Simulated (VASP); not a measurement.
# NaF (Fm-3m) in VASP: single point with LDA

Aim: the single point of NaF with LDA.

Everything below comes from runs of VASP 6.6.1. Logs are shortened: lines on timing, memory, paths and dates and some standing lists are left out, and cuts for length are marked.

### Step 1. The cell of the first run

Symmetry: Fm-3m, No. 225, cubic system. Conventional cell: a = 4.502 Å, b = 4.502 Å, c = 4.502 Å, α = 90.00°, β = 90.00°, γ = 90.00°. Na (site symmetry m-3m) has 6 F at 2.25 Å within 3.0 Å. Within 3.0 Å of F (site symmetry m-3m) lie 6 Na at 2.25 Å.

### Step 2. Single point, LDA

Contents of INCAR:

```
ALGO = Normal ; EDIFF = 1E-6
ENCUT = 600 ; GGA_COMPAT = False
ISIF = 2 ; ISMEAR = 0
LASPH = True ; LCHARG = False
LREAL = False ; LWAVE = False
NBANDS = 22 ; NELM = 120
PREC = Accurate ; SIGMA = 0.02
```

Contents of KPOINTS:

```
k-points
0
Gamma
  8 8 6
```

Contents of POSCAR:

```
NaF
1.0
    3.1835806918      0.0000000000      0.0000000000
    0.0000000000      3.1835806918      0.0000000000
    0.0000000000      0.0000000000      4.5022629870
Na F
2 2
Direct
    0.0000000000      0.0000000000      0.0000000000
    0.5000000000      0.5000000000      0.5000000000
    0.5000000000      0.5000000000      0.0000000000
    0.0000000000      0.0000000000      0.5000000000
```

Potentials or basis: VASP PAW LDA potentials, release 64 (Na_pv, F).

Launch:

```console
> cat potpaw_LDA.64/Na_pv/POTCAR potpaw_LDA.64/F/POTCAR > POTCAR
> mpirun -np 1 vasp_std > vasp.out
```

OUTCAR:

```text
EDIFF = 1E-6
   ENCUT = 600
   ISIF = 2
   ISMEAR = 0
   LASPH = True
   LREAL = False
   NELM = 120
   PREC = Accurate

 ion  position               nearest neighbor table
   1  0.000  0.000  0.000-   4 2.25   4 2.25   3 2.25   3 2.25   3 2.25   3 2.25
   2  0.500  0.500  0.500-   3 2.25   3 2.25   4 2.25   4 2.25   4 2.25   4 2.25
   3  0.500  0.500  0.000-   2 2.25   2 2.25   1 2.25   1 2.25   1 2.25   1 2.25
   4  0.000  0.000  0.500-   1 2.25   1 2.25   2 2.25   2 2.25   2 2.25   2 2.25

  LATTYP: Found a simple tetragonal cell.
 ALAT       =     3.1835806918
 C/A-ratio  =     1.4142135610

  Lattice vectors:

 A1 = (   3.1835806918,   0.0000000000,   0.0000000000)
 A2 = (   0.0000000000,   3.1835806918,   0.0000000000)
 A3 = (   0.0000000000,   0.0000000000,   4.5022629870)

Analysis of symmetry for initial positions (statically):
=====================================================================
 Subroutine PRICEL returns following result:

  LATTYP: Found a face centered cubic cell.
 ALAT       =     4.5022629891

  Lattice vectors:

 A1 = (  -1.5917903459,  -1.5917903459,  -2.2511314935)
 A2 = (   1.5917903459,  -1.5917903459,  -2.2511314935)
 A3 = (   0.0000000000,  -3.1835806918,   0.0000000000)

   2 primitive cells build up your supercell.

 Routine SETGRP: Setting up the symmetry group for a
 simple tetragonal supercell.

 Subroutine GETGRP returns: Found 16 space group operations
 (whereof 16 operations were pure point group operations)
 out of a pool of 16 trial point group operations.

The static configuration has the point symmetry D_4h.

Analysis of symmetry for dynamics (positions and initial velocities):
=====================================================================
 Subroutine PRICEL returns following result:

  LATTYP: Found a face centered cubic cell.
 ALAT       =     4.5022629891

  Lattice vectors:

 A1 = (  -1.5917903459,  -1.5917903459,  -2.2511314935)
 A2 = (   1.5917903459,  -1.5917903459,  -2.2511314935)
 A3 = (   0.0000000000,  -3.1835806918,   0.0000000000)

   2 primitive cells build up your supercell.

 Routine SETGRP: Setting up the symmetry group for a
 simple tetragonal supercell.

 Subroutine GETGRP returns: Found 16 space group operations
 (whereof 16 operations were pure point group operations)
 out of a pool of 16 trial point group operations.

The dynamic configuration has the point symmetry D_4h.

 Subroutine INISYM returns: Found 16 space group operations
 (whereof 16 operations are pure point group operations),
 and found     2 'primitive' translations

----------------------------------------------------------------------------------------

                                     Primitive cell

  volume of cell :      22.8156

  direct lattice vectors                    reciprocal lattice vectors
    -1.591790346 -1.591790346 -2.251131493    -0.314111718  0.000000000 -0.222110526
     1.591790346 -1.591790346 -2.251131493     0.314111718  0.000000000 -0.222110526
     0.000000000 -3.183580692  0.000000000     0.000000000 -0.314111718  0.222110526

  length of vectors
     3.183580690  3.183580690  3.183580692     0.384706716  0.384706716  0.384706716

  position of ions in fractional coordinates (direct lattice)
     0.000000000  0.000000000  0.000000000
     0.500000000  0.500000000  0.500000000

  ion indices of the primitive-cell ions
   primitive index   ion index
                 1           1
                 2           4

----------------------------------------------------------------------------------------

 KPOINTS: k-points

Automatic generation of k-mesh.
 Grid dimensions read from file:
 generate k-points for:    8    8    6

 Generating k-lattice:

  Cartesian coordinates                     Fractional coordinates (reciprocal lattice)
     0.039263965  0.000000000  0.000000000     0.125000000  0.000000000  0.000000000
     0.000000000  0.039263965  0.000000000     0.000000000  0.125000000  0.000000000
     0.000000000  0.000000000  0.037018421     0.000000000  0.000000000  0.166666667

  Length of vectors
     0.039263965  0.039263965  0.037018421

  Shift w.r.t. Gamma in fractional coordinates (k-lattice)
     0.000000000  0.000000000  0.000000000

 Subroutine IBZKPT returns following result:
 ===========================================

 Found     60 irreducible k-points:

 Following reciprocal coordinates:
            Coordinates               Weight
  0.000000  0.000000  0.000000      1.000000
  0.125000  0.000000  0.000000      4.000000
  0.250000  0.000000  0.000000      4.000000
  0.375000  0.000000  0.000000      4.000000
  0.500000  0.000000  0.000000      2.000000
  0.125000  0.125000  0.000000      4.000000
[... 16 lines left out ...]
  0.375000  0.125000  0.166667     16.000000
  0.500000  0.125000  0.166667      8.000000
 [... further k-points ...]
   k-points           NKPTS =     60   k-points in BZ     NKDIM =     60   number of bands    NBANDS=     22
   number of dos      NEDOS =    301   number of ions     NIONS =      4
   total plane-waves  NPLWV =  28224
   dimension x,y,z NGX =    28 NGY =   28 NGZ =   36
   dimension x,y,z NGXF=    56 NGYF=   56 NGZF=   72
   ions per type =               2   2
   NGX,Y,Z   is equivalent  to a cutoff of  14.62, 14.62, 13.29 a.u.
   NGXF,Y,Z  is equivalent  to a cutoff of  29.24, 29.24, 26.59 a.u.
 SYSTEM =  unknown system
   PREC   = accura    normal or accurate (medium, high low for compatibility)
   ISTART =      0    job   : 0-new  1-cont  2-samecut
   ICHARG =      2    charge: 1-file 2-atom 10-const
   ISPIN  =      1    spin polarized calculation?
   LNONCOLLINEAR =      F non collinear calculations
   LSORBIT =      F    spin-orbit coupling
   LASPH  =      T    aspherical Exc in radial PAW
   ENCUT  =  600.0 eV  44.10 Ry    6.64 a.u.   6.36  6.36  8.99*2*pi/ulx,y,z
   NELM   =    120;   NELMIN=  2; NELMDL= -5     # of ELM steps
   EDIFF  = 0.1E-05   stopping-criterion for ELM
   LREAL  =      F    real-space projection
   EDIFFG = 0.1E-04   stopping-criterion for IOM
   NSW    =      0    number of steps for IOM
   IBRION =     -1    ionic relax: 0-MD 1-quasi-New 2-CG
   NFREE  =      0    steps in history (QN), initial steepest desc. (CG)
   ISIF   =      2    stress and relaxation
   ISYM   =      2    0-nonsym 1-usesym 2-fastsym
   POTIM  = 0.5000    time-step for ionic-motion
   TEBEG  =    0.0;   TEEND  =   0.0 temperature during run
   PSTRESS=    0.0 pullay stress
   NELECT =      28.0000    total number of electrons
   NUPDOWN=      -1.0000    fix difference up-down
   EMIN   =  10.00;   EMAX   =-10.00  energy-range for DOS
   EFERMI =   0.00;   METHOD = LEGACY
   ISMEAR =     0;   SIGMA  =   0.02  broadening in eV -4-tet -1-fermi 0-gaus
   EFERMI_NEDOS =   21; number of points for ismear=-14 and -15
   IALGO  =     38    algorithm
   IMIX   =      4    mixing-type and parameters
     AMIX     =   0.40;   BMIX     =  1.00
     AMIX_MAG =   1.60;   BMIX_MAG =  1.00
  volume/ion in A,a.u.               =      11.41        76.98
  Fermi-wavevector in a.u.,A,eV,Ry     =   1.391148  2.628888 26.331254  1.935293
  Thomas-Fermi vector in A             =   2.515015
   LORBIT       =      0    0 simple, 1 ext, 2 COOP (PROOUT), +10 PAW based schemes
   GGA     = CA    functional components
   LHFCALC =     F    Hartree Fock is set to
   AEXX    =    0.0000 exact exchange contribution
   IVDW    =     0    specifies the selected vdW correction
   LEPSILON=     F    determine dielectric tensor
   LRPA    =     F    only Hartree local field effects (RPA)
 non-spin polarized calculation
 Gauss-broadening in eV      SIGMA  =   0.02
  energy-cutoff  :      600.00
  volume of cell :       45.63
 maximum number of plane-waves:      1556
 NGX is ok and might be reduce to    28

 number of electron      27.9999999 magnetization

 Free energy of the ion-electron system (eV)
  ---------------------------------------------------
  ext. energy  EPLUGINS =         0.00000000
  ---------------------------------------------------
  free energy    TOTEN  =       -18.66900079 eV

  energy without entropy =      -18.66900079  energy(sigma->0) =      -18.66900079

 E-fermi :  -1.9290     XC(G=0): -10.3855

 val. band max:       -2.1127079483   @ k =   0.0000   0.0000   0.0000
 cond. band min:       4.3266838548   @ k =   0.0000   0.0000   0.0000
 fundamental gap:      6.4393918031
 Fermi energy:        -1.9289738369

 k-point     1 :       0.0000    0.0000    0.0000
  band No.  band energies     occupation
      1     -21.0359      2.00000
      2     -20.8341      2.00000
      3     -20.7066      2.00000
      4     -20.7066      2.00000
      5     -20.6952      2.00000
      6     -20.6308      2.00000
[... 14 lines left out ...]
     21      17.0212      0.00000
     22      18.3422      0.00000

 k-point     2 :       0.1250    0.0000    0.0000
  band No.  band energies     occupation
      1     -21.1935      2.00000
      2     -21.0151      2.00000
      3     -20.8243      2.00000
      4     -20.7006      2.00000
      5     -20.6365      2.00000
      6     -20.6305      2.00000
[... 14 lines left out ...]
     21      17.2510      0.00000
     22      17.9815      0.00000

 k-point     3 :       0.2500    0.0000    0.0000
  band No.  band energies     occupation
      1     -21.4051      2.00000
      2     -21.2861      2.00000
      3     -20.7974      2.00000
      4     -20.6849      2.00000
      5     -20.6537      2.00000
      6     -20.6312      2.00000
[... 14 lines left out ...]
     21      17.8560      0.00000
     22      17.9403      0.00000

 k-point     4 :       0.3750    0.0000    0.0000
  band No.  band energies     occupation
      1     -21.5399      2.00000
      2     -21.4784      2.00000
      3     -20.7596      2.00000
      4     -20.6818      2.00000
      5     -20.6650      2.00000
      6     -20.6359      2.00000
[... 14 lines left out ...]
     21      18.6231      0.00000
     22      18.7640      0.00000

 k-point     5 :       0.5000    0.0000    0.0000
  band No.  band energies     occupation
      1     -21.5666      2.00000
      2     -21.5666      2.00000
      3     -20.7187      2.00000
      4     -20.7187      2.00000
      5     -20.6473      2.00000
      6     -20.6473      2.00000
[... 14 lines left out ...]
     21      19.0219      0.00000
     22      19.0219      0.00000

 k-point     6 :       0.1250    0.1250    0.0000
  band No.  band energies     occupation
      1     -21.2652      2.00000
      2     -21.0977      2.00000
      3     -20.8152      2.00000
      4     -20.7251      2.00000
      5     -20.6417      2.00000
      6     -20.6417      2.00000
[... 14 lines left out ...]
     21      17.2483      0.00000
     22      17.2483      0.00000

 k-point     7 :       0.2500    0.1250    0.0000
  band No.  band energies     occupation
      1     -21.3975      2.00000
      2     -21.2719      2.00000
      3     -20.7900      2.00000
      4     -20.7200      2.00000
      5     -20.6573      2.00000
      6     -20.6465      2.00000
[... 324 lines left out ...]
      6     -20.6472      2.00000
[... 14 lines left out ...]
     21      18.8537      0.00000
     22      18.8537      0.00000

 k-point    21 :       0.1250    0.1250    0.1667
  band No.  band energies     occupation
      1     -21.3420      2.00000
      2     -21.2317      2.00000
      3     -20.7440      2.00000
      4     -20.7194      2.00000
      5     -20.6472      2.00000
      6     -20.6328      2.00000
[... 14 lines left out ...]
     21      17.2105      0.00000
     22      17.6314      0.00000

 k-point    22 :       0.2500    0.1250    0.1667
  band No.  band energies     occupation
      1     -21.4575      2.00000
      2     -21.3652      2.00000
      3     -20.7470      2.00000
      4     -20.7096      2.00000
      5     -20.6528      2.00000
      6     -20.6445      2.00000
[... 14 lines left out ...]
     21      17.5377      0.00000
     22      17.8066      0.00000

 k-point    23 :       0.3750    0.1250    0.1667
  band No.  band energies     occupation
      1     -21.5457      2.00000
      2     -21.4943      2.00000
      3     -20.7274      2.00000
      4     -20.6842      2.00000
      5     -20.6678      2.00000
      6     -20.6532      2.00000
[... 14 lines left out ...]
     21      17.1637      0.00000
     22      18.1202      0.00000

 k-point    24 :       0.5000    0.1250    0.1667
  band No.  band energies     occupation
      1     -21.5614      2.00000
      2     -21.5614      2.00000
      3     -20.6967      2.00000
      4     -20.6967      2.00000
      5     -20.6633      2.00000
      6     -20.6633      2.00000
[... 14 lines left out ...]
     21      17.8422      0.00000
     22      17.8422      0.00000

 [... further k-points ...]

------------------------ aborting loop because EDIFF is reached ----------------------------------------

  FORCE on cell =-STRESS in cart. coord.  units (eV):
  Direction    XX          YY          ZZ          XY          YZ          ZX
  --------------------------------------------------------------------------------------
  -------------------------------------------------------------------------------------
  Total       -0.0418871     -0.0418871     -0.0420623      0.0000000      0.0000000      0.0000000
  in kB       -1.4707136     -1.4707136     -1.4768645      0.0000000      0.0000000      0.0000000
  external PRESSURE =      -1.4727639 kB  Pullay stress =       0.0000000 kB

 VOLUME and BASIS-vectors are now :
 -----------------------------------------------------------------------------
  energy-cutoff  :      600.00
  volume of cell :       45.63
      direct lattice vectors                 reciprocal lattice vectors
     3.183580692  0.000000000  0.000000000     0.314111718  0.000000000  0.000000000
     0.000000000  3.183580692  0.000000000     0.000000000  0.314111718  0.000000000
     0.000000000  0.000000000  4.502262987     0.000000000  0.000000000  0.222110526

 POSITION                                       TOTAL-FORCE (eV/Angst)
 -----------------------------------------------------------------------------------
      0.00000      0.00000      0.00000        -0.000000      0.000000      0.000000
      1.59179      1.59179      2.25113        -0.000000      0.000000     -0.000000
      1.59179      1.59179      0.00000         0.000000     -0.000000     -0.000000
      0.00000      0.00000      2.25113        -0.000000      0.000000     -0.000000
 -----------------------------------------------------------------------------------
    total drift:                                0.000000      0.000000      0.000000

  FREE ENERGIE OF THE ION-ELECTRON SYSTEM (eV)
  ---------------------------------------------------
  free  energy   TOTEN  =       -18.6690007907 eV

  energy  without entropy=      -18.6690007907  energy(sigma->0) =      -18.66900079
```

Run time: 85 s. Hardware: 1 thread of Intel Xeon (Emerald Rapids), shared host; peak memory 0.18 GiB.

What came out:

```yaml
Free_energy: -18.6690 eV
Pressure: -0.1 GPa
Band_gap_on_the_k_mesh: 6.44 eV
```

A k mesh can miss the band edges.
